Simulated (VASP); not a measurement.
# NiS2 (P1) in VASP: single point with LDA

Aim: the single point of NiS2 with LDA.

All numbers are computed with VASP 6.6.1; they aren't measurements. Logs are shortened: lines on timing, memory, paths and dates and some standing lists are left out, and cuts for length are marked.

## 1. The cell of the first run

The typed cell holds 12 atoms: a = 5.687 Å, b = 5.687 Å, c = 5.687 Å, α = 90.00°, β = 90.00°, γ = 90.00°.

## 2. Single point, LDA, collinear spin, ferromagnetic start

The input, INCAR:

```
PREC = Accurate
ENCUT = 520
EDIFF = 1E-6
ISMEAR = -1
SIGMA = 0.15
LREAL = F
LASPH = T
NELM = 150
ALGO = Normal
ISIF = 2
LWAVE = F
LCHARG = F
ISPIN = 2
MAGMOM = 2 2 2 2 0 0 0 0 0 0 0 0
LORBIT = 11
LMAXMIX = 4
NBANDS = 60
KPAR = 4
```

The input, KPOINTS:

```
Automatic mesh
0
Gamma
  4 4 4
```

The input, POSCAR:

```
NiS2
1.0
    5.6873000000      0.0000000000      0.0000000000
    0.0000000000      5.6873000000      0.0000000000
    0.0000000000      0.0000000000      5.6873000000
Ni S
4 8
Direct
   -0.0001174496      0.0000708966      0.0019880797
    0.4999557282      0.0000440757      0.5020541864
    0.4999342249      0.5000464641      0.0023001200
    0.0000515244      0.4999809366      0.5021198815
    0.3933570199      0.3932652861      0.3955210516
    0.1067097162      0.6067435096      0.8956101406
    0.8933186153      0.1066246240      0.6089740401
    0.6066852990      0.8933538319      0.1089169440
    0.6067545229      0.6066213360      0.6089567896
    0.8933470309      0.3933081785      0.1089910283
    0.1067440430      0.8931969210      0.3954098338
    0.3932597249      0.1067439397      0.8955329045
```

Potentials or basis: VASP PAW LDA potentials, release 64 (Ni, S).

The run is started by

```sh
cat potpaw_LDA.64/Ni/POTCAR potpaw_LDA.64/S/POTCAR > POTCAR
mpirun -np 4 vasp_std > vasp.out
```

OUTCAR:

```text
PREC = Accurate
   ENCUT = 520
   EDIFF = 1E-6
   ISMEAR = -1
   LREAL = F
   LASPH = T
   NELM = 150
   ISIF = 2
   ISPIN = 2
   LORBIT = 11

 ion  position               nearest neighbor table
   1  1.000  0.000  0.002-   7 2.39   8 2.40   6 2.40  10 2.40  12 2.40  11 2.40
   2  0.500  0.000  0.502-   8 2.39   5 2.39  11 2.40   7 2.40  12 2.40   9 2.40
   3  0.500  0.500  0.002-   5 2.40   6 2.40   8 2.40  12 2.40   9 2.40  10 2.40
   4  0.000  0.500  0.502-  10 2.39  11 2.40   5 2.40   9 2.40   7 2.40   6 2.40
   5  0.393  0.393  0.396-   9 2.10   2 2.39   3 2.40   4 2.40
   6  0.107  0.607  0.896-  10 2.10   3 2.40   1 2.40   4 2.40
   7  0.893  0.107  0.609-  11 2.10   1 2.39   2 2.40   4 2.40
   8  0.607  0.893  0.109-  12 2.10   2 2.39   1 2.40   3 2.40
   9  0.607  0.607  0.609-   5 2.10   4 2.40   3 2.40   2 2.40
  10  0.893  0.393  0.109-   6 2.10   4 2.39   1 2.40   3 2.40
  11  0.107  0.893  0.395-   7 2.10   4 2.40   2 2.40   1 2.40
  12  0.393  0.107  0.896-   8 2.10   1 2.40   3 2.40   2 2.40

  LATTYP: Found a simple cubic cell.
 ALAT       =     5.6873000000

  Lattice vectors:

 A1 = (   5.6873000000,   0.0000000000,   0.0000000000)
 A2 = (   0.0000000000,   5.6873000000,   0.0000000000)
 A3 = (   0.0000000000,   0.0000000000,   5.6873000000)

Analysis of symmetry for initial positions (statically):
=====================================================================
 Subroutine PRICEL returns:
 Original cell was already a primitive cell.

 Routine SETGRP: Setting up the symmetry group for a
 simple cubic supercell.

 Subroutine GETGRP returns: Found  1 space group operations
 (whereof  1 operations were pure point group operations)
 out of a pool of 48 trial point group operations.

The static configuration has the point symmetry C_1 .

Analysis of symmetry for dynamics (positions and initial velocities):
=====================================================================
 Subroutine PRICEL returns:
 Original cell was already a primitive cell.

 Routine SETGRP: Setting up the symmetry group for a
 simple cubic supercell.

 Subroutine GETGRP returns: Found  1 space group operations
 (whereof  1 operations were pure point group operations)
 out of a pool of 48 trial point group operations.

The dynamic configuration has the point symmetry C_1 .

Analysis of structural, dynamic, and magnetic symmetry:
=====================================================================
 Subroutine PRICEL returns:
 Original cell was already a primitive cell.

 Routine SETGRP: Setting up the symmetry group for a
 simple cubic supercell.

 Subroutine GETGRP returns: Found  1 space group operations
 (whereof  1 operations were pure point group operations)
 out of a pool of 48 trial point group operations.

The overall configuration has the point symmetry C_1 .

 Subroutine INISYM returns: Found  1 space group operations
 (whereof  1 operations are pure point group operations),
 and found     1 'primitive' translations

----------------------------------------------------------------------------------------

                                     Primitive cell

  volume of cell :     183.9579

  direct lattice vectors                    reciprocal lattice vectors
     5.687300000  0.000000000  0.000000000     0.175830359  0.000000000  0.000000000
     0.000000000  5.687300000  0.000000000     0.000000000  0.175830359  0.000000000
     0.000000000  0.000000000  5.687300000     0.000000000  0.000000000  0.175830359

  length of vectors
     5.687300000  5.687300000  5.687300000     0.175830359  0.175830359  0.175830359

  position of ions in fractional coordinates (direct lattice)
     0.999882550  0.000070897  0.001988080
     0.499955728  0.000044076  0.502054186
     0.499934225  0.500046464  0.002300120
     0.000051524  0.499980937  0.502119882
     0.393357020  0.393265286  0.395521052
     0.106709716  0.606743510  0.895610141
     0.893318615  0.106624624  0.608974040
     0.606685299  0.893353832  0.108916944
     0.606754523  0.606621336  0.608956790
     0.893347031  0.393308178  0.108991028
     0.106744043  0.893196921  0.395409834
     0.393259725  0.106743940  0.895532905

  ion indices of the primitive-cell ions
   primitive index   ion index
[... 83 lines left out ...]
   NELM   =    150;   NELMIN=  2; NELMDL= -5     # of ELM steps
   EDIFF  = 0.1E-05   stopping-criterion for ELM
   LREAL  =      F    real-space projection
   EDIFFG = 0.1E-04   stopping-criterion for IOM
   NSW    =      0    number of steps for IOM
   IBRION =     -1    ionic relax: 0-MD 1-quasi-New 2-CG
   NFREE  =      0    steps in history (QN), initial steepest desc. (CG)
   ISIF   =      2    stress and relaxation
   ISYM   =      2    0-nonsym 1-usesym 2-fastsym
   POTIM  = 0.5000    time-step for ionic-motion
   TEBEG  =    0.0;   TEEND  =   0.0 temperature during run
   PSTRESS=    0.0 pullay stress
   NELECT =      88.0000    total number of electrons
   NUPDOWN=      -1.0000    fix difference up-down
   EMIN   =  10.00;   EMAX   =-10.00  energy-range for DOS
   EFERMI =   0.00;   METHOD = LEGACY
   ISMEAR =    -1;   SIGMA  =   0.15  broadening in eV -4-tet -1-fermi 0-gaus
   EFERMI_NEDOS =   21; number of points for ismear=-14 and -15
   IALGO  =     38    algorithm
   IMIX   =      4    mixing-type and parameters
     AMIX     =   0.40;   BMIX     =  1.00
     AMIX_MAG =   1.60;   BMIX_MAG =  1.00
  volume/ion in A,a.u.               =      15.33       103.45
  Fermi-wavevector in a.u.,A,eV,Ry     =   1.280353  2.419516 22.304068  1.639303
  Thomas-Fermi vector in A             =   2.412785
   LORBIT       =     11    0 simple, 1 ext, 2 COOP (PROOUT), +10 PAW based schemes
   GGA     = CA    functional components
   LHFCALC =     F    Hartree Fock is set to
   AEXX    =    0.0000 exact exchange contribution
   IVDW    =     0    specifies the selected vdW correction
   LEPSILON=     F    determine dielectric tensor
   LRPA    =     F    only Hartree local field effects (RPA)
 spin polarized calculation
  energy-cutoff  :      520.00
  volume of cell :      183.96
 maximum number of plane-waves:      4982
   NGX = 21   NGY = 21   NGZ = 21

 number of electron      88.0000005 magnetization      -0.0114918

 number of electron      88.0000005 magnetization       0.0015423

 Free energy of the ion-electron system (eV)
  ---------------------------------------------------
  ext. energy  EPLUGINS =         0.00000000
  ---------------------------------------------------
  free energy    TOTEN  =       -68.21742680 eV

  energy without entropy =      -67.56151141  energy(sigma->0) =      -67.88946910

 E-fermi :   7.3976     XC(G=0): -11.3543

 val. band max:        7.3855121573   @ k =   0.5000   0.5000   0.5000
 cond. band min:       7.4146015273   @ k =   0.2500   0.2500   0.5000
 fundamental gap:      0.0290893700
 Fermi energy:         7.3976296626

 spin component 1

 k-point     1 :       0.0000    0.0000    0.0000
  band No.  band energies     occupation
      1      -9.3492      1.00000
      2      -7.8983      1.00000
      3      -7.8980      1.00000
      4      -7.8950      1.00000
      5      -4.8131      1.00000
      6      -4.8118      1.00000
[... 1405 lines left out ...]
     55      12.5835      0.00000
     56      12.5844      0.00000

 [... further k-points ...]

 spin component 2

 k-point     1 :       0.0000    0.0000    0.0000
  band No.  band energies     occupation
      1      -9.3492      1.00000
      2      -7.8982      1.00000
      3      -7.8980      1.00000
      4      -7.8950      1.00000
      5      -4.8130      1.00000
      6      -4.8118      1.00000
[... 1405 lines left out ...]
     55      12.5836      0.00000
     56      12.5845      0.00000

 [... further k-points ...]

 [bands above 56 left out]

------------------------ aborting loop because EDIFF is reached ----------------------------------------

  FORCE on cell =-STRESS in cart. coord.  units (eV):
  Direction    XX          YY          ZZ          XY          YZ          ZX
  --------------------------------------------------------------------------------------
  -------------------------------------------------------------------------------------
  Total      -13.6368796    -13.6377538    -13.6437131      0.0017139     -0.0012431      0.0016140
  in kB     -118.7701149   -118.7777283   -118.8296311      0.0149275     -0.0108267      0.0140571
  external PRESSURE =    -118.7924914 kB  Pullay stress =       0.0000000 kB

 VOLUME and BASIS-vectors are now :
 -----------------------------------------------------------------------------
  energy-cutoff  :      520.00
  volume of cell :      183.96
      direct lattice vectors                 reciprocal lattice vectors
     5.687300000  0.000000000  0.000000000     0.175830359  0.000000000  0.000000000
     0.000000000  5.687300000  0.000000000     0.000000000  0.175830359  0.000000000
     0.000000000  0.000000000  5.687300000     0.000000000  0.000000000  0.175830359

 POSITION                                       TOTAL-FORCE (eV/Angst)
 -----------------------------------------------------------------------------------
      5.68663      0.00040      0.01131         0.002784     -0.001636      0.004068
      2.84340      0.00025      2.85533         0.001137     -0.001458      0.002764
      2.84328      2.84391      0.01308         0.001290     -0.000684     -0.002291
      0.00029      2.84354      2.85571        -0.000540     -0.000223      0.001820
      2.23714      2.23662      2.24945         0.064980      0.065789      0.066362
      0.60689      3.45073      5.09360        -0.065526     -0.066906      0.062639
      5.08057      0.60641      3.46342         0.067267     -0.066752     -0.071043
      3.45040      5.08077      0.61944        -0.066605      0.065369     -0.066210
      3.45079      3.45004      3.46332        -0.066515     -0.063697     -0.066584
      5.08073      2.23686      0.61986         0.064099      0.066508     -0.067296
      0.60709      5.07988      2.24881        -0.069106      0.069721      0.071706
      2.23659      0.60708      5.09316         0.066736     -0.066032      0.064064
 -----------------------------------------------------------------------------------
    total drift:                                0.000057     -0.000045     -0.001340

  FREE ENERGIE OF THE ION-ELECTRON SYSTEM (eV)
  ---------------------------------------------------
  free  energy   TOTEN  =       -68.2174267972 eV

  energy  without entropy=      -67.5615114055  energy(sigma->0) =      -67.88946910

 total charge

# of ion       s       p       d       tot
------------------------------------------
    1        0.388   0.449   8.379   9.215
    2        0.387   0.448   8.378   9.214
    3        0.388   0.449   8.378   9.215
    4        0.388   0.449   8.378   9.214
    5        1.365   2.236   0.000   3.601
    6        1.365   2.236   0.000   3.601
    7        1.365   2.236   0.000   3.601
    8        1.365   2.236   0.000   3.601
    9        1.365   2.236   0.000   3.601
   10        1.365   2.236   0.000   3.601
   11        1.365   2.236   0.000   3.601
   12        1.365   2.236   0.000   3.601
--------------------------------------------------
tot         12.470  19.680  33.514  65.664

 magnetization (x)

# of ion       s       p       d       tot
------------------------------------------
    1        0.000   0.000   0.000   0.000
    2        0.000   0.000   0.000   0.000
    3        0.000   0.000   0.000   0.000
    4        0.000   0.000   0.000   0.000
    5        0.000   0.000   0.000   0.000
    6        0.000   0.000   0.000   0.000
    7        0.000   0.000   0.000   0.000
    8        0.000   0.000   0.000   0.000
    9        0.000   0.000   0.000   0.000
   10        0.000   0.000   0.000   0.000
   11        0.000   0.000   0.000   0.000
   12        0.000   0.000   0.000   0.000
--------------------------------------------------
tot          0.000   0.000   0.001   0.001
```

Wall time 3.7 min (4 MPI ranks of AMD EPYC 7R13 (Zen 3), shared host); peak memory 0.57 GiB.

What came out:

| Property | Result |
| --- | --- |
| Free energy | -68.2174 eV |
| Pressure | -11.9 GPa |
| Largest force | 0.122 eV/Å |
| Band gap on the k mesh | zero (filled and empty bands overlap) |
| Net moment | 0.00 μB per cell |
| Valence electrons inside the program's atomic spheres | Ni 9.21; S 3.60 |

Forces on the atoms (eV/Å):
```
Ni   0.003 -0.002  0.004
Ni   0.001 -0.001  0.003
Ni   0.001 -0.001 -0.002
Ni  -0.001  0.000  0.002
S    0.065  0.066  0.066
S   -0.066 -0.067  0.063
S    0.067 -0.067 -0.071
S   -0.067  0.065 -0.066
S   -0.067 -0.064 -0.067
S    0.064  0.067 -0.067
S   -0.069  0.070  0.072
S    0.067 -0.066  0.064
```

Caveat: the cell stands under tension; the moments typed at the start vanished in this run. With open d or f shells a metallic result of LDA can be an artefact of self-interaction; +U or a hybrid may open a gap.

The gap in the log of VASP goes by the Fermi energy; the results here count the filled bands.